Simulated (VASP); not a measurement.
# Mn (Cmce) in VASP: single point with PBEsol

Aim: the single point of Mn with PBEsol.

Everything below comes from runs of VASP 6.6.1. Logs are shortened: lines on timing, memory, paths and dates and some standing lists are left out, and cuts for length are marked.

### Step 1. The cell of the first run

It takes space group Cmce (No. 64, orthorhombic). The conventional cell has a = 4.138 Å, b = 8.129 Å, c = 2.600 Å, α = 90.00°, β = 90.00°, γ = 90.00°. Within 2.6 Å of Mn (site symmetry m) lie 9 Mn at 1.93 to 2.60 Å.

### Step 2. Single point, PBEsol, collinear spin, ferromagnetic start

The input, INCAR:

```
PREC = Accurate
ENCUT = 680
EDIFF = 1E-6
ISMEAR = 0
SIGMA = 0.1
LREAL = F
LASPH = T
NELM = 200
ALGO = Normal
ISIF = 2
LWAVE = F
LCHARG = F
ISPIN = 2
MAGMOM = 0.2 0.2 0.2 0.2
LORBIT = 11
LMAXMIX = 4
GGA = PS
NBANDS = 42
GGA_COMPAT = F
```

The input, KPOINTS:

```
Automatic mesh
0
Gamma
  6 6 4
```

The input, POSCAR:

```
Mn
1.0
    2.0688369206     -4.0643773811      0.0000000000
    2.0688369206      4.0643773811      0.0000000000
    0.0000000000      0.0000000000      2.5998981690
Mn
4
Direct
    0.1184301908      0.8815698092      0.0239280053
    0.6184301908      0.3815698092      0.4760719947
    0.8815698092      0.1184301908      0.9760719947
    0.3815698092      0.6184301908      0.5239280053
```

Potentials or basis: VASP PAW PBE potentials, release 64 (Mn_sv).

Run with:

```bash
$ cat potpaw_PBE.64/Mn_sv/POTCAR > POTCAR
$ mpirun -np 1 vasp_std > vasp.out
```

OUTCAR:

```text
PREC = Accurate
   ENCUT = 680
   EDIFF = 1E-6
   ISMEAR = 0
   LREAL = F
   LASPH = T
   NELM = 200
   ISIF = 2
   ISPIN = 2
   LORBIT = 11
   GGA = PS

 ion  position               nearest neighbor table
   1  0.118  0.882  0.024-   3 1.93   2 2.38   2 2.38   4 2.50   4 2.50   2 2.51   2 2.51
   2  0.618  0.382  0.476-   4 1.93   1 2.38   1 2.38   3 2.50   3 2.50   1 2.51   1 2.51
   3  0.882  0.118  0.976-   1 1.93   4 2.38   4 2.38   2 2.50   2 2.50   4 2.51   4 2.51
   4  0.382  0.618  0.524-   2 1.93   3 2.38   3 2.38   1 2.50   1 2.50   3 2.51   3 2.51

  LATTYP: Found a base centered orthorhombic cell.
 ALAT       =     4.1376738412
 B/A-ratio  =     1.9645711755
 C/A-ratio  =     0.6283477792

  Lattice vectors:

 A1 = (   2.0688369206,  -4.0643773811,   0.0000000000)
 A2 = (   2.0688369206,   4.0643773811,   0.0000000000)
 A3 = (   0.0000000000,   0.0000000000,   2.5998981690)

Analysis of symmetry for initial positions (statically):
=====================================================================
 Subroutine PRICEL returns:
 Original cell was already a primitive cell.

 Routine SETGRP: Setting up the symmetry group for a
 base centered orthorhombic supercell.

 Subroutine GETGRP returns: Found  8 space group operations
 (whereof  4 operations were pure point group operations)
 out of a pool of  8 trial point group operations.

The static configuration has the point symmetry C_2h.
 The point group associated with its full space group is D_2h.

Analysis of symmetry for dynamics (positions and initial velocities):
=====================================================================
 Subroutine PRICEL returns:
 Original cell was already a primitive cell.

 Routine SETGRP: Setting up the symmetry group for a
 base centered orthorhombic supercell.

 Subroutine GETGRP returns: Found  8 space group operations
 (whereof  4 operations were pure point group operations)
 out of a pool of  8 trial point group operations.

The dynamic configuration has the point symmetry C_2h.
 The point group associated with its full space group is D_2h.

Analysis of structural, dynamic, and magnetic symmetry:
=====================================================================
 Subroutine PRICEL returns:
 Original cell was already a primitive cell.

 Routine SETGRP: Setting up the symmetry group for a
 base centered orthorhombic supercell.

 Subroutine GETGRP returns: Found  8 space group operations
 (whereof  4 operations were pure point group operations)
 out of a pool of  8 trial point group operations.

The overall configuration has the point symmetry C_2h.
 The point group associated with its full space group is D_2h.

 Subroutine INISYM returns: Found  8 space group operations
 (whereof  4 operations are pure point group operations),
 and found     1 'primitive' translations

----------------------------------------------------------------------------------------

                                     Primitive cell

  volume of cell :      43.7227

  direct lattice vectors                    reciprocal lattice vectors
     2.068836921 -4.064377381  0.000000000     0.241681688 -0.123020072  0.000000000
     2.068836921  4.064377381  0.000000000     0.241681688  0.123020072  0.000000000
     0.000000000  0.000000000  2.599898169     0.000000000  0.000000000  0.384630449

  length of vectors
     4.560619443  4.560619443  2.599898169     0.271189927  0.271189927  0.384630449

  position of ions in fractional coordinates (direct lattice)
     0.118430191  0.881569809  0.023928005
     0.618430191  0.381569809  0.476071995
     0.881569809  0.118430191  0.976071995
     0.381569809  0.618430191  0.523928005

  ion indices of the primitive-cell ions
   primitive index   ion index
                 1           1
                 2           2
                 3           3
                 4           4

----------------------------------------------------------------------------------------

 KPOINTS: Automatic mesh

Automatic generation of k-mesh.
 Grid dimensions read from file:
 generate k-points for:    6    6    4

 Generating k-lattice:

  Cartesian coordinates                     Fractional coordinates (reciprocal lattice)
     0.040280281 -0.020503345  0.000000000     0.166666667  0.000000000  0.000000000
     0.040280281  0.020503345  0.000000000     0.000000000  0.166666667  0.000000000
     0.000000000  0.000000000  0.096157612     0.000000000  0.000000000  0.250000000

  Length of vectors
     0.045198321  0.045198321  0.096157612

  Shift w.r.t. Gamma in fractional coordinates (k-lattice)
     0.000000000  0.000000000  0.000000000

 Subroutine IBZKPT returns following result:
 ===========================================

 Found     39 irreducible k-points:

 Following reciprocal coordinates:
            Coordinates               Weight
  0.000000  0.000000  0.000000      1.000000
  0.166667  0.000000  0.000000      4.000000
  0.333333  0.000000  0.000000      4.000000
  0.500000  0.000000  0.000000      2.000000
  0.166667  0.166667  0.000000      2.000000
  0.333333  0.166667  0.000000      4.000000
[... 16 lines left out ...]
  0.333333  0.333333  0.250000      4.000000
  0.500000  0.333333  0.250000      8.000000
 [... further k-points ...]
   k-points           NKPTS =     39   k-points in BZ     NKDIM =     39   number of bands    NBANDS=     42
   number of dos      NEDOS =    301   number of ions     NIONS =      4
   total plane-waves  NPLWV =  38400
   dimension x,y,z NGX =    40 NGY =   40 NGZ =   24
   dimension x,y,z NGXF=    80 NGYF=   80 NGZF=   48
   ions per type =               4
   NGX,Y,Z   is equivalent  to a cutoff of  14.58, 14.58, 15.35 a.u.
   NGXF,Y,Z  is equivalent  to a cutoff of  29.16, 29.16, 30.69 a.u.
 SYSTEM =  unknown system
   PREC   = accura    normal or accurate (medium, high low for compatibility)
   ISTART =      0    job   : 0-new  1-cont  2-samecut
   ICHARG =      2    charge: 1-file 2-atom 10-const
   ISPIN  =      2    spin polarized calculation?
   LNONCOLLINEAR =      F non collinear calculations
   LSORBIT =      F    spin-orbit coupling
   LASPH  =      T    aspherical Exc in radial PAW
   ENCUT  =  680.0 eV  49.98 Ry    7.07 a.u.   9.70  9.70  5.53*2*pi/ulx,y,z
   NELM   =    200;   NELMIN=  2; NELMDL= -5     # of ELM steps
   EDIFF  = 0.1E-05   stopping-criterion for ELM
   LREAL  =      F    real-space projection
   EDIFFG = 0.1E-04   stopping-criterion for IOM
   NSW    =      0    number of steps for IOM
   IBRION =     -1    ionic relax: 0-MD 1-quasi-New 2-CG
   NFREE  =      0    steps in history (QN), initial steepest desc. (CG)
   ISIF   =      2    stress and relaxation
   ISYM   =      2    0-nonsym 1-usesym 2-fastsym
   POTIM  = 0.5000    time-step for ionic-motion
   TEBEG  =    0.0;   TEEND  =   0.0 temperature during run
   PSTRESS=    0.0 pullay stress
   NELECT =      60.0000    total number of electrons
   NUPDOWN=      -1.0000    fix difference up-down
   EMIN   =  10.00;   EMAX   =-10.00  energy-range for DOS
   EFERMI =   0.00;   METHOD = LEGACY
   ISMEAR =     0;   SIGMA  =   0.10  broadening in eV -4-tet -1-fermi 0-gaus
   EFERMI_NEDOS =   21; number of points for ismear=-14 and -15
   IALGO  =     38    algorithm
   IMIX   =      4    mixing-type and parameters
     AMIX     =   0.40;   BMIX     =  1.00
     AMIX_MAG =   1.60;   BMIX_MAG =  1.00
  volume/ion in A,a.u.               =      10.93        73.76
  Fermi-wavevector in a.u.,A,eV,Ry     =   1.819239  3.437863 45.030247  3.309630
  Thomas-Fermi vector in A             =   2.876065
   LORBIT       =     11    0 simple, 1 ext, 2 COOP (PROOUT), +10 PAW based schemes
   GGA     = PS    functional components
   LHFCALC =     F    Hartree Fock is set to
   AEXX    =    0.0000 exact exchange contribution
   IVDW    =     0    specifies the selected vdW correction
   LEPSILON=     F    determine dielectric tensor
   LRPA    =     F    only Hartree local field effects (RPA)
 spin polarized calculation
 Gauss-broadening in eV      SIGMA  =   0.10
  energy-cutoff  :      680.00
  volume of cell :       43.72
 maximum number of plane-waves:      1779
   NGX = 19   NGY = 19   NGZ = 11

 number of electron      59.9999972 magnetization       0.0696431

 number of electron      59.9999972 magnetization      -0.0000704

 Free energy of the ion-electron system (eV)
  ---------------------------------------------------
  ext. energy  EPLUGINS =         0.00000000
  ---------------------------------------------------
  free energy    TOTEN  =       -37.78828956 eV

  energy without entropy =      -37.76142677  energy(sigma->0) =      -37.77485817

 E-fermi :  13.6861     XC(G=0): -14.1291

 val. band max:       13.6841185223   @ k =   0.3333   0.0000   0.5000
 cond. band min:      13.6916962132   @ k =  -0.3333   0.3333   0.0000
 fundamental gap:      0.0075776909
 Fermi energy:        13.6861375778

 spin component 1

 k-point     1 :       0.0000    0.0000    0.0000
  band No.  band energies     occupation
      1     -65.5452      1.00000
      2     -65.3685      1.00000
      3     -65.1222      1.00000
      4     -65.0447      1.00000
      5     -35.2906      1.00000
      6     -34.9175      1.00000
[... 1069 lines left out ...]
     41      23.5850      0.00000
     42      24.2872      0.00000

 [... further k-points ...]

 spin component 2

 k-point     1 :       0.0000    0.0000    0.0000
  band No.  band energies     occupation
      1     -65.5452      1.00000
      2     -65.3686      1.00000
      3     -65.1222      1.00000
      4     -65.0447      1.00000
      5     -35.2906      1.00000
      6     -34.9175      1.00000
[... 1069 lines left out ...]
     41      23.5850      0.00000
     42      24.2873      0.00000

 [... further k-points ...]
[... 5 lines left out ...]
  --------------------------------------------------------------------------------------
  -------------------------------------------------------------------------------------
  Total       -0.2813397     -0.0164277     -0.3338133      0.0000000     -0.0000000      0.0000000
  in kB      -10.3094390     -0.6019775    -12.2322840      0.0000000     -0.0000000      0.0000000
  external PRESSURE =      -7.7145668 kB  Pullay stress =       0.0000000 kB

 VOLUME and BASIS-vectors are now :
 -----------------------------------------------------------------------------
  energy-cutoff  :      680.00
  volume of cell :       43.72
      direct lattice vectors                 reciprocal lattice vectors
     2.068836921 -4.064377381  0.000000000     0.241681688 -0.123020072  0.000000000
     2.068836921  4.064377381  0.000000000     0.241681688  0.123020072  0.000000000
     0.000000000  0.000000000  2.599898169     0.000000000  0.000000000  0.384630449

 POSITION                                       TOTAL-FORCE (eV/Angst)
 -----------------------------------------------------------------------------------
      2.06884      3.10169      0.06221         0.000000     -0.121421     -0.006118
      2.06884     -0.96269      1.23774         0.000000     -0.121421      0.006118
      2.06884     -3.10169      2.53769         0.000000      0.121421      0.006118
      2.06884      0.96269      1.36216         0.000000      0.121421     -0.006118
 -----------------------------------------------------------------------------------
    total drift:                                0.000000      0.000000      0.000000

  FREE ENERGIE OF THE ION-ELECTRON SYSTEM (eV)
  ---------------------------------------------------
  free  energy   TOTEN  =       -37.7882895605 eV

  energy  without entropy=      -37.7614267722  energy(sigma->0) =      -37.77485817

 total charge

# of ion       s       p       d       tot
------------------------------------------
    1        2.261   6.073   4.814  13.149
    2        2.261   6.073   4.814  13.149
    3        2.261   6.073   4.814  13.149
    4        2.261   6.073   4.814  13.149
--------------------------------------------------
tot          9.044  24.294  19.257  52.595

 magnetization (x)

# of ion       s       p       d       tot
------------------------------------------
    1       -0.000   0.000  -0.000  -0.000
    2       -0.000   0.000  -0.000  -0.000
    3       -0.000   0.000  -0.000  -0.000
    4       -0.000   0.000  -0.000  -0.000
--------------------------------------------------
tot         -0.000   0.000  -0.000  -0.000
```

It took 3.1 min on 1 thread of Intel Xeon Platinum 8259CL at 2.50GHz (Skylake/Cascade Lake), shared host; peak memory 0.29 GiB.

What came out:

| Quantity | Value |
| --- | --- |
| Free energy | -37.7883 eV |
| Pressure | -0.8 GPa |
| Largest force | 0.122 eV/Å |
| Band gap on the k mesh | zero (filled and empty bands overlap) |
| Net moment | 0.00 μB per cell |
| Valence electrons inside the program's atomic spheres | Mn 13.15 |

Forces in eV/Å, atoms in the order of the input:
```
Mn   0.000 -0.121 -0.006
Mn   0.000 -0.121  0.006
Mn   0.000  0.121  0.006
Mn   0.000  0.121 -0.006
```

Stress tensor (GPa, compression positive):
```
-1.03  0.00  0.00
 0.00 -0.06  0.00
 0.00  0.00 -1.22
```

Levels at points of the mesh, in eV from the Fermi level:
Spin up:
```tsv
k point	band 27	band 28	band 29	band 30	band 31	band 32	band 33	band 34
(0.00, 0.00, 0.00)	-1.18	-0.71	-0.54	-0.24	-0.02	0.50	0.86	1.40
(0.50, 0.00, 0.00)	-1.11	-1.11	-0.42	-0.42	0.18	0.18	0.48	0.48
(0.50, 0.50, 0.00)	-0.74	-0.72	-0.65	-0.38	-0.02	0.15	0.18	1.09
(0.00, 0.00, 0.50)	-1.43	-1.43	-0.75	-0.75	0.79	0.79	0.80	0.80
(0.50, 0.00, 0.50)	-0.36	-0.36	-0.23	-0.23	1.42	1.42	1.57	1.57
(0.50, 0.50, 0.50)	-0.92	-0.92	-0.29	-0.29	0.10	0.10	1.52	1.52
```
Spin down:
| k point | band 26 | band 27 | band 28 | band 29 | band 30 | band 31 | band 32 | band 33 | band 34 | band 35 |
| --- | --- | --- | --- | --- | --- | --- | --- | --- | --- | --- |
| (0.00, 0.00, 0.00) | -1.44 | -1.18 | -0.71 | -0.54 | -0.24 | -0.02 | 0.50 | 0.86 | 1.40 | 1.59 |
| (0.50, 0.00, 0.00) | -1.69 | -1.11 | -1.11 | -0.42 | -0.42 | 0.18 | 0.18 | 0.48 | 0.48 | 1.26 |
| (0.50, 0.50, 0.00) | -1.18 | -0.74 | -0.72 | -0.65 | -0.38 | -0.02 | 0.15 | 0.18 | 1.09 | 1.68 |
| (0.00, 0.00, 0.50) | -1.60 | -1.43 | -1.43 | -0.75 | -0.75 | 0.79 | 0.79 | 0.80 | 0.80 | 2.23 |
| (0.50, 0.00, 0.50) | -1.09 | -0.36 | -0.36 | -0.23 | -0.23 | 1.42 | 1.42 | 1.57 | 1.57 | 1.79 |
| (0.50, 0.50, 0.50) | -2.63 | -0.92 | -0.92 | -0.29 | -0.29 | 0.10 | 0.10 | 1.52 | 1.52 | 2.39 |

Caveat: the k points lie up to 0.60 Å⁻¹ apart, too coarse for converged energies and pressures of a metal; atoms lie so close that the PAW spheres overlap strongly, which falsifies energies and pressures; the PAW data sets were made with another functional, which shifts forces and pressure a little.
